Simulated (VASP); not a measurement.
# NaI (Cmcm) in VASP: relaxation of cell and atoms with PBE

Aim: the relaxation of cell and atoms of NaI with PBE.

All numbers are computed with VASP 6.6.1; they aren't measurements. Logs are shortened: lines on timing, memory, paths and dates and some standing lists are left out, and cuts for length are marked.

### 1 The cell of the first run

The structure is orthorhombic, space group Cmcm (No. 63). Conventional cell: a = 4.479 Å, b = 15.762 Å, c = 4.530 Å, α = 90.00°, β = 90.00°, γ = 90.00°. Na (site symmetry m2m) has 5 I at 3.19 to 3.20 Å and 4 Na at 4.28 Å within 4.3 Å. I (site symmetry m2m) has 5 Na at 3.19 to 3.20 Å within 4.2 Å.

### 2 Relaxation of cell and atoms, PBE

INCAR reads:

```
  ALGO = Normal
  EDIFF = 1E-7
  EDIFFG = -0.01
  ENCUT = 600
  GGA = PE
  IBRION = 2
  ISIF = 3
  ISMEAR = 0
  LASPH = T
  LCHARG = F
  LREAL = F
  LWAVE = F
  NELM = 80
  NSW = 100
  PREC = Accurate
  SIGMA = 0.02
```

KPOINTS reads:

```
k-points
0
Gamma
  6 6 6
```

POSCAR reads:

```
NaI
1.0
    2.2395800637     -7.8809955871      0.0000000000
    2.2395800637      7.8809955871      0.0000000000
    0.0000000000      0.0000000000      4.5303915638
Na I
2 2
Direct
    0.8404662692      0.1595337308      0.7500000000
    0.1595337308      0.8404662692      0.2500000000
    0.6379058151      0.3620941849      0.7500000000
    0.3620941849      0.6379058151      0.2500000000
```

Potentials or basis: VASP PAW PBE potentials, release 64 (Na_pv, I).

Run with:

```sh
cat potpaw_PBE.64/Na_pv/POTCAR potpaw_PBE.64/I/POTCAR > POTCAR
mpirun -np 1 vasp_std > vasp.out
```

OUTCAR:

```text
EDIFF = 1E-7
   EDIFFG = -0.01
   ENCUT = 600
   GGA = PE
   IBRION = 2
   ISIF = 3
   ISMEAR = 0
   LASPH = T
   LREAL = F
   NELM = 80
   NSW = 100
   PREC = Accurate

 ion  position               nearest neighbor table
   1  0.840  0.160  0.750-
   2  0.160  0.840  0.250-
   3  0.638  0.362  0.750-
   4  0.362  0.638  0.250-

  LATTYP: Found a base centered orthorhombic cell.
 ALAT       =     4.4791601274
 B/A-ratio  =     3.5189613066
 C/A-ratio  =     1.0114377327

  Lattice vectors:

 A1 = (   2.2395800637,  -7.8809955871,   0.0000000000)
 A2 = (   2.2395800637,   7.8809955871,   0.0000000000)
 A3 = (   0.0000000000,   0.0000000000,   4.5303915638)

Analysis of symmetry for initial positions (statically):
=====================================================================
 Subroutine PRICEL returns:
 Original cell was already a primitive cell.

 Routine SETGRP: Setting up the symmetry group for a
 base centered orthorhombic supercell.

 Subroutine GETGRP returns: Found  8 space group operations
 (whereof  4 operations were pure point group operations)
 out of a pool of  8 trial point group operations.

The static configuration has the point symmetry C_2h.
 The point group associated with its full space group is D_2h.

Analysis of symmetry for dynamics (positions and initial velocities):
=====================================================================
 Subroutine PRICEL returns:
 Original cell was already a primitive cell.

 Routine SETGRP: Setting up the symmetry group for a
 base centered orthorhombic supercell.

 Subroutine GETGRP returns: Found  8 space group operations
 (whereof  4 operations were pure point group operations)
 out of a pool of  8 trial point group operations.

The dynamic configuration has the point symmetry C_2h.
 The point group associated with its full space group is D_2h.

 Subroutine INISYM returns: Found  8 space group operations
 (whereof  4 operations are pure point group operations),
 and found     1 'primitive' translations

----------------------------------------------------------------------------------------

                                     Primitive cell

  volume of cell :     159.9239

  direct lattice vectors                    reciprocal lattice vectors
     2.239580064 -7.880995587  0.000000000     0.223256140 -0.063443761  0.000000000
     2.239580064  7.880995587  0.000000000     0.223256140  0.063443761  0.000000000
     0.000000000  0.000000000  4.530391564     0.000000000  0.000000000  0.220731472

  length of vectors
     8.193034255  8.193034255  4.530391564     0.232095702  0.232095702  0.220731472

  position of ions in fractional coordinates (direct lattice)
     0.840466269  0.159533731  0.750000000
     0.159533731  0.840466269  0.250000000
     0.637905815  0.362094185  0.750000000
     0.362094185  0.637905815  0.250000000

  ion indices of the primitive-cell ions
   primitive index   ion index
                 1           1
                 2           2
                 3           3
                 4           4

----------------------------------------------------------------------------------------

 KPOINTS: k-points

Automatic generation of k-mesh.
 Grid dimensions read from file:
 generate k-points for:    6    6    6

 Generating k-lattice:

  Cartesian coordinates                     Fractional coordinates (reciprocal lattice)
     0.037209357 -0.010573960  0.000000000     0.166666667  0.000000000  0.000000000
     0.037209357  0.010573960  0.000000000     0.000000000  0.166666667  0.000000000
     0.000000000  0.000000000  0.036788579     0.000000000  0.000000000  0.166666667

  Length of vectors
     0.038682617  0.038682617  0.036788579

  Shift w.r.t. Gamma in fractional coordinates (k-lattice)
     0.000000000  0.000000000  0.000000000

 Subroutine IBZKPT returns following result:
 ===========================================

 Found     52 irreducible k-points:

 Following reciprocal coordinates:
            Coordinates               Weight
  0.000000  0.000000  0.000000      1.000000
  0.166667 -0.000000  0.000000      4.000000
  0.333333 -0.000000  0.000000      4.000000
  0.500000 -0.000000  0.000000      2.000000
  0.166667  0.166667  0.000000      2.000000
  0.333333  0.166667  0.000000      4.000000
[... 16 lines left out ...]
  0.333333  0.333333  0.166667      4.000000
  0.500000  0.333333  0.166667      8.000000
 [... further k-points ...]
   k-points           NKPTS =     52   k-points in BZ     NKDIM =     52   number of bands    NBANDS=     18
   number of dos      NEDOS =    301   number of ions     NIONS =      4
   total plane-waves  NPLWV = 176400
   dimension x,y,z NGX =    70 NGY =   70 NGZ =   36
   dimension x,y,z NGXF=   140 NGYF=  140 NGZF=   72
   ions per type =               2   2
   NGX,Y,Z   is equivalent  to a cutoff of  14.20, 14.20, 13.21 a.u.
   NGXF,Y,Z  is equivalent  to a cutoff of  28.41, 28.41, 26.42 a.u.
 SYSTEM =  unknown system
   PREC   = accura    normal or accurate (medium, high low for compatibility)
   ISTART =      0    job   : 0-new  1-cont  2-samecut
   ICHARG =      2    charge: 1-file 2-atom 10-const
   ISPIN  =      1    spin polarized calculation?
   LNONCOLLINEAR =      F non collinear calculations
   LSORBIT =      F    spin-orbit coupling
   LASPH  =      T    aspherical Exc in radial PAW
   ENCUT  =  600.0 eV  44.10 Ry    6.64 a.u.  16.36 16.36  9.05*2*pi/ulx,y,z
   NELM   =     80;   NELMIN=  2; NELMDL= -5     # of ELM steps
   EDIFF  = 0.1E-06   stopping-criterion for ELM
   LREAL  =      F    real-space projection
   EDIFFG = -.1E-01   stopping-criterion for IOM
   NSW    =    100    number of steps for IOM
   IBRION =      2    ionic relax: 0-MD 1-quasi-New 2-CG
   NFREE  =      1    steps in history (QN), initial steepest desc. (CG)
   ISIF   =      3    stress and relaxation
   ISYM   =      2    0-nonsym 1-usesym 2-fastsym
   POTIM  = 0.5000    time-step for ionic-motion
   TEBEG  =    0.0;   TEEND  =   0.0 temperature during run
   PSTRESS=    0.0 pullay stress
   NELECT =      28.0000    total number of electrons
   NUPDOWN=      -1.0000    fix difference up-down
   EMIN   =  10.00;   EMAX   =-10.00  energy-range for DOS
   EFERMI =   0.00;   METHOD = LEGACY
   ISMEAR =     0;   SIGMA  =   0.02  broadening in eV -4-tet -1-fermi 0-gaus
   EFERMI_NEDOS =   21; number of points for ismear=-14 and -15
   IALGO  =     38    algorithm
   IMIX   =      4    mixing-type and parameters
     AMIX     =   0.40;   BMIX     =  1.00
     AMIX_MAG =   1.60;   BMIX_MAG =  1.00
  volume/ion in A,a.u.               =      39.98       269.80
  Fermi-wavevector in a.u.,A,eV,Ry     =   0.915847  1.730700 11.412242  0.838776
  Thomas-Fermi vector in A             =   2.040635
   LORBIT       =      0    0 simple, 1 ext, 2 COOP (PROOUT), +10 PAW based schemes
   GGA     = PE    functional components
   LHFCALC =     F    Hartree Fock is set to
   AEXX    =    0.0000 exact exchange contribution
   IVDW    =     0    specifies the selected vdW correction
   LEPSILON=     F    determine dielectric tensor
   LRPA    =     F    only Hartree local field effects (RPA)
 conjugate gradient relaxation of ions
 non-spin polarized calculation
 Gauss-broadening in eV      SIGMA  =   0.02
  energy-cutoff  :      600.00
  volume of cell :      159.92
 maximum number of plane-waves:      5364
 NGX is ok and might be reduce to    70

 number of electron      27.9999990 magnetization

 Free energy of the ion-electron system (eV)
  ---------------------------------------------------
  ext. energy  EPLUGINS =         0.00000000
  ---------------------------------------------------
  free energy    TOTEN  =       -10.59284462 eV

  energy without entropy =      -10.59284462  energy(sigma->0) =      -10.59284462

 E-fermi :  -0.1101     XC(G=0):  -6.9197

 val. band max:       -0.2730484721   @ k =   0.5000   0.5000   0.1667
 cond. band min:       3.2694993653   @ k =   0.0000   0.0000   0.0000
 fundamental gap:      3.5425478374
 Fermi energy:        -0.1100554494

 k-point     1 :       0.0000    0.0000    0.0000
  band No.  band energies     occupation
      1     -22.7544      2.00000
      2     -22.7510      2.00000
      3     -22.7345      2.00000
      4     -22.7343      2.00000
      5     -22.7326      2.00000
      6     -22.7323      2.00000
[... 10 lines left out ...]
     17       5.8244      0.00000
     18       6.7843      0.00000

 k-point     2 :       0.1667   -0.0000    0.0000
  band No.  band energies     occupation
      1     -22.7542      2.00000
      2     -22.7513      2.00000
      3     -22.7352      2.00000
      4     -22.7340      2.00000
      5     -22.7336      2.00000
      6     -22.7323      2.00000
[... 10 lines left out ...]
     17       6.3783      0.00000
     18       6.6302      0.00000

 k-point     3 :       0.3333   -0.0000    0.0000
  band No.  band energies     occupation
      1     -22.7536      2.00000
      2     -22.7519      2.00000
      3     -22.7365      2.00000
      4     -22.7356      2.00000
      5     -22.7334      2.00000
      6     -22.7324      2.00000
[... 10 lines left out ...]
     17       5.8654      0.00000
     18       6.8576      0.00000

 k-point     4 :       0.5000   -0.0000    0.0000
  band No.  band energies     occupation
      1     -22.7528      2.00000
      2     -22.7527      2.00000
      3     -22.7368      2.00000
      4     -22.7368      2.00000
      5     -22.7327      2.00000
      6     -22.7327      2.00000
[... 10 lines left out ...]
     17       6.1581      0.00000
     18       7.1539      0.00000

 k-point     5 :       0.1667    0.1667    0.0000
  band No.  band energies     occupation
      1     -22.7536      2.00000
      2     -22.7519      2.00000
      3     -22.7365      2.00000
      4     -22.7356      2.00000
      5     -22.7334      2.00000
      6     -22.7323      2.00000
[... 10 lines left out ...]
     17       5.6390      0.00000
     18       6.7656      0.00000

 k-point     6 :       0.3333    0.1667    0.0000
  band No.  band energies     occupation
      1     -22.7528      2.00000
      2     -22.7527      2.00000
      3     -22.7368      2.00000
      4     -22.7368      2.00000
      5     -22.7327      2.00000
      6     -22.7327      2.00000
[... 10 lines left out ...]
     17       6.0476      0.00000
     18       6.9995      0.00000

 k-point     7 :       0.5000    0.1667    0.0000
  band No.  band energies     occupation
      1     -22.7535      2.00000
      2     -22.7520      2.00000
      3     -22.7365      2.00000
      4     -22.7356      2.00000
      5     -22.7333      2.00000
      6     -22.7324      2.00000
[... 10 lines left out ...]
     17       6.1664      0.00000
     18       6.9679      0.00000

 k-point     8 :      -0.3333    0.1667    0.0000
  band No.  band energies     occupation
      1     -22.7541      2.00000
      2     -22.7513      2.00000
      3     -22.7352      2.00000
      4     -22.7340      2.00000
      5     -22.7336      2.00000
      6     -22.7323      2.00000
[... 10 lines left out ...]
     17       6.2945      0.00000
     18       6.5226      0.00000
[... 229 lines left out ...]
     17       6.0744      0.00000
     18       6.2753      0.00000

 k-point    20 :       0.5000    0.1667    0.1667
  band No.  band energies     occupation
      1     -22.7533      2.00000
      2     -22.7520      2.00000
      3     -22.7364      2.00000
      4     -22.7356      2.00000
      5     -22.7339      2.00000
      6     -22.7330      2.00000
[... 10 lines left out ...]
     17       6.3395      0.00000
     18       6.5829      0.00000

 k-point    21 :      -0.3333    0.1667    0.1667
  band No.  band energies     occupation
      1     -22.7539      2.00000
      2     -22.7515      2.00000
      3     -22.7352      2.00000
      4     -22.7344      2.00000
      5     -22.7338      2.00000
      6     -22.7329      2.00000
[... 10 lines left out ...]
     17       6.5077      0.00000
     18       6.5525      0.00000

 k-point    22 :      -0.1667    0.1667    0.1667
  band No.  band energies     occupation
      1     -22.7541      2.00000
      2     -22.7513      2.00000
      3     -22.7349      2.00000
      4     -22.7343      2.00000
      5     -22.7332      2.00000
      6     -22.7326      2.00000
[... 10 lines left out ...]
     17       6.2198      0.00000
     18       6.9727      0.00000

 k-point    23 :       0.3333    0.3333    0.1667
  band No.  band energies     occupation
      1     -22.7533      2.00000
      2     -22.7520      2.00000
      3     -22.7364      2.00000
      4     -22.7356      2.00000
      5     -22.7339      2.00000
      6     -22.7330      2.00000
[... 10 lines left out ...]
     17       6.3647      0.00000
     18       6.6155      0.00000

 k-point    24 :       0.5000    0.3333    0.1667
  band No.  band energies     occupation
      1     -22.7539      2.00000
      2     -22.7515      2.00000
      3     -22.7352      2.00000
      4     -22.7344      2.00000
      5     -22.7338      2.00000
      6     -22.7329      2.00000
[... 10 lines left out ...]
     17       6.3435      0.00000
     18       6.5546      0.00000

 [... further k-points ...]

------------------------ aborting loop because EDIFF is reached ----------------------------------------

  FORCE on cell =-STRESS in cart. coord.  units (eV):
  Direction    XX          YY          ZZ          XY          YZ          ZX
  --------------------------------------------------------------------------------------
  -------------------------------------------------------------------------------------
  Total        0.0069335      0.0392823      0.0233833      0.0000000     -0.0000000      0.0000000
  in kB        0.0694626      0.3935442      0.2342622      0.0000000     -0.0000000      0.0000000
  external PRESSURE =       0.2324230 kB  Pullay stress =       0.0000000 kB

 VOLUME and BASIS-vectors are now :
 -----------------------------------------------------------------------------
  energy-cutoff  :      600.00
  volume of cell :      159.92
      direct lattice vectors                 reciprocal lattice vectors
     2.239580064 -7.880995587  0.000000000     0.223256140 -0.063443761  0.000000000
     2.239580064  7.880995587  0.000000000     0.223256140  0.063443761  0.000000000
     0.000000000  0.000000000  4.530391564     0.000000000  0.000000000  0.220731472

 POSITION                                       TOTAL-FORCE (eV/Angst)
 -----------------------------------------------------------------------------------
      2.23958     -5.36643      3.39779         0.000000     -0.001636     -0.000000
      2.23958      5.36643      1.13260         0.000000      0.001636      0.000000
      2.23958     -2.17367      3.39779         0.000000      0.001756      0.000000
      2.23958      2.17367      1.13260         0.000000     -0.001756      0.000000
 -----------------------------------------------------------------------------------
    total drift:                                0.000000     -0.000000      0.000000

  FREE ENERGIE OF THE ION-ELECTRON SYSTEM (eV)
  ---------------------------------------------------
  free  energy   TOTEN  =       -10.5928446238 eV

  energy  without entropy=      -10.5928446238  energy(sigma->0) =      -10.59284462

 reached required accuracy - stopping structural energy minimisation
```

Run time: 2.6 min. Hardware: 1 thread of Intel Xeon 6975P-C (Granite Rapids), shared host; peak memory 0.47 GiB.

Results:

```yaml
Free_energy: -10.5928 eV
Pressure_after_relaxing: 0.0 GPa
Band_gap_on_the_k_mesh: 3.54 eV (least direct gap 3.58 eV)
```

Final structure:
```
Na I
1.0
     2.23958   -7.88100    0.00000
     2.23958    7.88100    0.00000
     0.00000    0.00000    4.53039
Na I
2 2
Direct
  0.84047 0.15953 0.75000
  0.15953 0.84047 0.25000
  0.63791 0.36209 0.75000
  0.36209 0.63791 0.25000
```

Caveat: spin-orbit coupling is left out, which moves the levels of the heavy elements.
